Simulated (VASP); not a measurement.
# As2Se (I4_1/amd) in VASP: notebook

The runs below take As2Se through single point, with PBE.

Everything below comes from runs of VASP 6.6.1. Logs are shortened: lines on timing, memory, paths and dates and some standing lists are left out, and cuts for length are marked.

**1. The cell of the first run**

It takes space group I4_1/amd (No. 141, tetragonal). The conventional cell has a = 7.080 Å, b = 7.080 Å, c = 5.279 Å, α = 90.00°, β = 90.00°, γ = 90.00°. As (site symmetry 2/m) has 2 Se at 2.66 Å and 6 As at 2.83 to 3.54 Å within 3.6 Å. Within 3.5 Å of Se (site symmetry -4m2) lie 4 As at 2.66 Å.

**2. Single point, PBE**

File INCAR:

```
PREC = Accurate
ENCUT = 500
EDIFF = 1E-6
ISMEAR = 1
SIGMA = 0.1
LREAL = False
LASPH = True
NELM = 120
ALGO = Normal
ISIF = 2
LWAVE = False
LCHARG = False
GGA = PE
NBANDS = 25
GGA_COMPAT = False
```

File KPOINTS:

```
Automatic mesh
0
Gamma
  8 8 8
  0.5 0.5 0.5
```

File POSCAR:

```
As2Se
1.0
   -3.5399917818      3.5399917818      2.6394969446
    3.5399917818     -3.5399917818      2.6394969446
    3.5399917818      3.5399917818     -2.6394969446
As Se
4 2
Direct
    0.8750000000      0.1250000000      0.7500000000
    0.3750000000      0.1250000000      0.2500000000
    0.8750000000      0.6250000000      0.7500000000
    0.8750000000      0.1250000000      0.2500000000
    0.5000000000      0.5000000000      0.0000000000
    0.2500000000      0.7500000000      0.5000000000
```

Potentials or basis: VASP PAW PBE potentials, release 64 (As, Se).

The run is started by

```bash
cat potpaw_PBE.64/As/POTCAR potpaw_PBE.64/Se/POTCAR > POTCAR
mpirun -np 1 vasp_std > vasp.out
```

OUTCAR:

```text
PREC = Accurate
   ENCUT = 500
   EDIFF = 1E-6
   ISMEAR = 1
   LREAL = False
   LASPH = True
   NELM = 120
   ISIF = 2
   GGA = PE

 ion  position               nearest neighbor table
   1  0.875  0.125  0.750-   5 2.66   6 2.66   4 2.83   4 2.83   3 2.83   3 2.83
   2  0.375  0.125  0.250-   5 2.66   6 2.66   3 2.83   4 2.83   4 2.83   3 2.83
   3  0.875  0.625  0.750-   5 2.66   6 2.66   1 2.83   2 2.83   1 2.83   2 2.83
   4  0.875  0.125  0.250-   6 2.66   5 2.66   2 2.83   1 2.83   1 2.83   2 2.83
   5  0.500  0.500  0.000-   4 2.66   1 2.66   3 2.66   2 2.66
   6  0.250  0.750  0.500-   1 2.66   4 2.66   3 2.66   2 2.66

  LATTYP: Found a body centered tetragonal cell.
 ALAT       =     7.0799835636
 C/A-ratio  =     0.7456223368

  Lattice vectors:

 A1 = (  -3.5399917818,   3.5399917818,   2.6394969446)
 A2 = (   3.5399917818,  -3.5399917818,   2.6394969446)
 A3 = (   3.5399917818,   3.5399917818,  -2.6394969446)

Analysis of symmetry for initial positions (statically):
=====================================================================
 Subroutine PRICEL returns:
 Original cell was already a primitive cell.

 Routine SETGRP: Setting up the symmetry group for a
 body centered tetragonal supercell.

 Subroutine GETGRP returns: Found 16 space group operations
 (whereof  8 operations were pure point group operations)
 out of a pool of 16 trial point group operations.

The static configuration has the point symmetry D_2d.
 The point group associated with its full space group is D_4h.

Analysis of symmetry for dynamics (positions and initial velocities):
=====================================================================
 Subroutine PRICEL returns:
 Original cell was already a primitive cell.

 Routine SETGRP: Setting up the symmetry group for a
 body centered tetragonal supercell.

 Subroutine GETGRP returns: Found 16 space group operations
 (whereof  8 operations were pure point group operations)
 out of a pool of 16 trial point group operations.

The dynamic configuration has the point symmetry D_2d.
 The point group associated with its full space group is D_4h.

 Subroutine INISYM returns: Found 16 space group operations
 (whereof  8 operations are pure point group operations),
 and found     1 'primitive' translations

----------------------------------------------------------------------------------------

                                     Primitive cell

  volume of cell :     132.3079

  direct lattice vectors                    reciprocal lattice vectors
    -3.539991782  3.539991782  2.639496945     0.000000000  0.141243266  0.189430036
     3.539991782 -3.539991782  2.639496945     0.141243266  0.000000000  0.189430036
     3.539991782  3.539991782 -2.639496945     0.141243266  0.141243266  0.000000000

  length of vectors
     5.659507730  5.659507730  5.659507730     0.236290919  0.236290919  0.199748142

  position of ions in fractional coordinates (direct lattice)
     0.875000000  0.125000000  0.750000000
     0.375000000  0.125000000  0.250000000
     0.875000000  0.625000000  0.750000000
     0.875000000  0.125000000  0.250000000
     0.500000000  0.500000000  0.000000000
     0.250000000  0.750000000  0.500000000

  ion indices of the primitive-cell ions
   primitive index   ion index
                 1           1
                 2           2
                 3           3
                 4           4
                 5           5
                 6           6

----------------------------------------------------------------------------------------

 KPOINTS: Automatic mesh

Automatic generation of k-mesh.
 Grid dimensions read from file:
 generate k-points for:    8    8    8

 Generating k-lattice:

  Cartesian coordinates                     Fractional coordinates (reciprocal lattice)
     0.000000000  0.017655408  0.023678754     0.125000000  0.000000000  0.000000000
     0.017655408  0.000000000  0.023678754     0.000000000  0.125000000  0.000000000
     0.017655408  0.017655408  0.000000000     0.000000000  0.000000000  0.125000000

  Length of vectors
     0.029536365  0.029536365  0.024968518

  Shift w.r.t. Gamma in fractional coordinates (k-lattice)
     0.500000000  0.500000000  0.500000000

 Subroutine IBZKPT returns following result:
 ===========================================

 Found     56 irreducible k-points:

 Following reciprocal coordinates:
            Coordinates               Weight
  0.062500  0.062500  0.062500      8.000000
  0.187500  0.062500  0.062500     16.000000
  0.312500  0.062500  0.062500     16.000000
  0.437500  0.062500  0.062500      8.000000
 -0.062500  0.062500  0.062500      4.000000
  0.187500  0.187500  0.062500      8.000000
[... 16 lines left out ...]
 -0.062500  0.437500  0.062500      8.000000
 -0.437500 -0.437500  0.062500      8.000000
 [... further k-points ...]
   k-points           NKPTS =     56   k-points in BZ     NKDIM =     56   number of bands    NBANDS=     25
   number of dos      NEDOS =    301   number of ions     NIONS =      6
   total plane-waves  NPLWV =  74088
   dimension x,y,z NGX =    42 NGY =   42 NGZ =   42
   dimension x,y,z NGXF=    84 NGYF=   84 NGZF=   84
   ions per type =               4   2
   NGX,Y,Z   is equivalent  to a cutoff of  12.34, 12.34, 12.34 a.u.
   NGXF,Y,Z  is equivalent  to a cutoff of  24.67, 24.67, 24.67 a.u.
 SYSTEM =  unknown system
   PREC   = accura    normal or accurate (medium, high low for compatibility)
   ISTART =      0    job   : 0-new  1-cont  2-samecut
   ICHARG =      2    charge: 1-file 2-atom 10-const
   ISPIN  =      1    spin polarized calculation?
   LNONCOLLINEAR =      F non collinear calculations
   LSORBIT =      F    spin-orbit coupling
   LASPH  =      T    aspherical Exc in radial PAW
   ENCUT  =  500.0 eV  36.75 Ry    6.06 a.u.  10.32 10.32 10.32*2*pi/ulx,y,z
   NELM   =    120;   NELMIN=  2; NELMDL= -5     # of ELM steps
   EDIFF  = 0.1E-05   stopping-criterion for ELM
   LREAL  =      F    real-space projection
   EDIFFG = 0.1E-04   stopping-criterion for IOM
   NSW    =      0    number of steps for IOM
   IBRION =     -1    ionic relax: 0-MD 1-quasi-New 2-CG
   NFREE  =      0    steps in history (QN), initial steepest desc. (CG)
   ISIF   =      2    stress and relaxation
   ISYM   =      2    0-nonsym 1-usesym 2-fastsym
   POTIM  = 0.5000    time-step for ionic-motion
   TEBEG  =    0.0;   TEEND  =   0.0 temperature during run
   PSTRESS=    0.0 pullay stress
   NELECT =      32.0000    total number of electrons
   NUPDOWN=      -1.0000    fix difference up-down
   EMIN   =  10.00;   EMAX   =-10.00  energy-range for DOS
   EFERMI =   0.00;   METHOD = LEGACY
   ISMEAR =     1;   SIGMA  =   0.10  broadening in eV -4-tet -1-fermi 0-gaus
   EFERMI_NEDOS =   21; number of points for ismear=-14 and -15
   IALGO  =     38    algorithm
   IMIX   =      4    mixing-type and parameters
     AMIX     =   0.40;   BMIX     =  1.00
     AMIX_MAG =   1.60;   BMIX_MAG =  1.00
  volume/ion in A,a.u.               =      22.05       148.81
  Fermi-wavevector in a.u.,A,eV,Ry     =   1.019991  1.927503 14.155247  1.040381
  Thomas-Fermi vector in A             =   2.153535
   LORBIT       =      0    0 simple, 1 ext, 2 COOP (PROOUT), +10 PAW based schemes
   GGA     = PE    functional components
   LHFCALC =     F    Hartree Fock is set to
   AEXX    =    0.0000 exact exchange contribution
   IVDW    =     0    specifies the selected vdW correction
   LEPSILON=     F    determine dielectric tensor
   LRPA    =     F    only Hartree local field effects (RPA)
 non-spin polarized calculation
 Methfessel and Paxton  Order N= 1 SIGMA  =   0.10
  energy-cutoff  :      500.00
  volume of cell :      132.31
 maximum number of plane-waves:      3378
 NGX is ok and might be reduce to    42

 number of electron      32.0000001 magnetization

 Free energy of the ion-electron system (eV)
  ---------------------------------------------------
  ext. energy  EPLUGINS =         0.00000000
  ---------------------------------------------------
  free energy    TOTEN  =       -25.25026204 eV

  energy without entropy =      -25.24953161  energy(sigma->0) =      -25.25001856

 E-fermi :   4.8480     XC(G=0):  -9.9317

 val. band max:        4.8265817021   @ k =  -0.4375  -0.4375   0.4375
 cond. band min:       4.8680234525   @ k =  -0.3125  -0.4375   0.3125
 fundamental gap:      0.0414417504
 Fermi energy:         4.8479966642

 k-point     1 :       0.0625    0.0625    0.0625
  band No.  band energies     occupation
      1     -10.1604      2.00000
      2      -8.2556      2.00000
      3      -5.9575      2.00000
      4      -5.7832      2.00000
      5      -5.5147      2.00000
      6      -4.0720      2.00000
[... 17 lines left out ...]
     24       9.8386      0.00000
     25      11.1388      0.00000

 k-point     2 :       0.1875    0.0625    0.0625
  band No.  band energies     occupation
      1      -9.8532      2.00000
      2      -8.3812      2.00000
      3      -6.6453      2.00000
      4      -6.0750      2.00000
      5      -5.4132      2.00000
      6      -3.9370      2.00000
[... 17 lines left out ...]
     24       9.4941      0.00000
     25      10.2358      0.00000

 k-point     3 :       0.3125    0.0625    0.0625
  band No.  band energies     occupation
      1      -9.3761      2.00000
      2      -8.5222      2.00000
      3      -7.4185      2.00000
      4      -6.3509      2.00000
      5      -5.4157      2.00000
      6      -3.5330      2.00000
[... 552 lines left out ...]
 k-point    23 :      -0.0625    0.4375    0.0625
  band No.  band energies     occupation
      1      -9.2294      2.00000
      2      -8.5755      2.00000
      3      -7.6328      2.00000
      4      -5.9785      2.00000
      5      -5.8676      2.00000
      6      -3.4044      2.00000
[... 17 lines left out ...]
     24       9.6317      0.00000
     25      10.4990      0.00000

 k-point    24 :      -0.4375   -0.4375    0.0625
  band No.  band energies     occupation
      1      -9.2534      2.00000
      2      -9.2175      2.00000
      3      -6.4281      2.00000
      4      -6.1343      2.00000
      5      -5.1163      2.00000
      6      -4.5975      2.00000
[... 17 lines left out ...]
     24       9.7027      0.00000
     25      11.7113      0.00000

 [... further k-points ...]

------------------------ aborting loop because EDIFF is reached ----------------------------------------

  FORCE on cell =-STRESS in cart. coord.  units (eV):
  Direction    XX          YY          ZZ          XY          YZ          ZX
  --------------------------------------------------------------------------------------
  -------------------------------------------------------------------------------------
  Total        0.0476484      0.0476484      0.7561993      0.0000000     -0.0000000      0.0000000
  in kB        0.5769967      0.5769967      9.1571686      0.0000000     -0.0000000      0.0000000
  external PRESSURE =       3.4370540 kB  Pullay stress =       0.0000000 kB

 VOLUME and BASIS-vectors are now :
 -----------------------------------------------------------------------------
  energy-cutoff  :      500.00
  volume of cell :      132.31
      direct lattice vectors                 reciprocal lattice vectors
    -3.539991782  3.539991782  2.639496945     0.000000000  0.141243266  0.189430036
     3.539991782 -3.539991782  2.639496945     0.141243266  0.000000000  0.189430036
     3.539991782  3.539991782 -2.639496945     0.141243266  0.141243266  0.000000000

 POSITION                                       TOTAL-FORCE (eV/Angst)
 -----------------------------------------------------------------------------------
      0.00000      5.30999      0.65987        -0.000000     -0.000000     -0.000000
     -0.00000      1.77000      0.65987        -0.000000     -0.000000     -0.000000
      1.77000      3.53999      1.97962        -0.000000     -0.000000     -0.000000
     -1.77000      3.53999      1.97962        -0.000000     -0.000000     -0.000000
      0.00000      0.00000      2.63950         0.000000     -0.000000      0.000000
      3.53999     -0.00000      1.31975        -0.000000      0.000000     -0.000000
 -----------------------------------------------------------------------------------
    total drift:                               -0.000000      0.000000     -0.000000

  FREE ENERGIE OF THE ION-ELECTRON SYSTEM (eV)
  ---------------------------------------------------
  free  energy   TOTEN  =       -25.2502620395 eV

  energy  without entropy=      -25.2495316102  energy(sigma->0) =      -25.25001856
```

It took 3.2 min on 1 thread of Intel Xeon 8481C, shared host; peak memory 0.34 GiB.

What came out:

| Property | Result |
| --- | --- |
| Free energy | -25.2503 eV |
| Pressure | 0.3 GPa |
| Band gap on the k mesh | zero (bands 16 and 17 overlap by 0.39 eV) |

Stress tensor (GPa, compression positive):
```
0.06 0.00 0.00
0.00 0.06 0.00
0.00 0.00 0.92
```

**3. Single point, PBE**

File INCAR:

```
ALGO = Normal
EDIFF = 1E-6
ENCUT = 500
GGA = PE
GGA_COMPAT = False
ISIF = 2
ISMEAR = 0
LASPH = True
LCHARG = True
LELF = True
LREAL = False
LVHAR = True
LWAVE = False
NBANDS = 25
NELM = 120
PREC = Accurate
SIGMA = 0.15
```

File KPOINTS:

```
k-points
0
Gamma
  8 8 8
```

Changes to POSCAR since step 2:

```diff
@@ -2,5 +2,5 @@
 1.0
-   -3.5399917818      3.5399917818      2.6394969446
-    3.5399917818     -3.5399917818      2.6394969446
-    3.5399917818      3.5399917818     -2.6394969446
+   -3.5399917820      3.5399917820      2.6394969449
+    3.5399917820     -3.5399917820      2.6394969449
+    3.5399917820      3.5399917820     -2.6394969449
 As Se
```

Potentials or basis: VASP PAW PBE potentials, release 64 (As, Se).

The run is started by

```bash
cat potpaw_PBE.64/As/POTCAR potpaw_PBE.64/Se/POTCAR > POTCAR
mpirun -np 1 vasp_std > vasp.out
```

It took 3 min on 1 thread of Intel Xeon 8481C, shared host; peak memory 0.35 GiB.

The run converged. Its results:

```yaml
Free_energy: -25.2416 eV
Pressure: 0.1 GPa
Band_gap_on_the_k_mesh: zero (bands 16 and 17 overlap by 0.41 eV)
```

Stress tensor (GPa, compression positive):
```
0.08 0.00 0.00
0.00 0.08 0.00
0.00 0.00 0.15
```

Levels at points of the mesh, in eV from the Fermi level:
```csv
k point,band 14,band 15,band 16,band 17,band 18,band 19
"(0.00, 0.00, 0.00)",-2.65,-2.65,-1.08,2.34,2.99,2.99
"(0.50, 0.00, 0.00)",-1.46,-0.49,0.00,0.19,0.51,1.46
"(0.50, 0.50, 0.00)",-1.35,-1.15,-1.15,-0.06,-0.06,1.85
"(0.50, 0.50, 0.50)",-0.68,-0.35,-0.35,0.25,0.25,0.41
```

The gap in the log of VASP goes by the Fermi energy; the results here count the filled bands.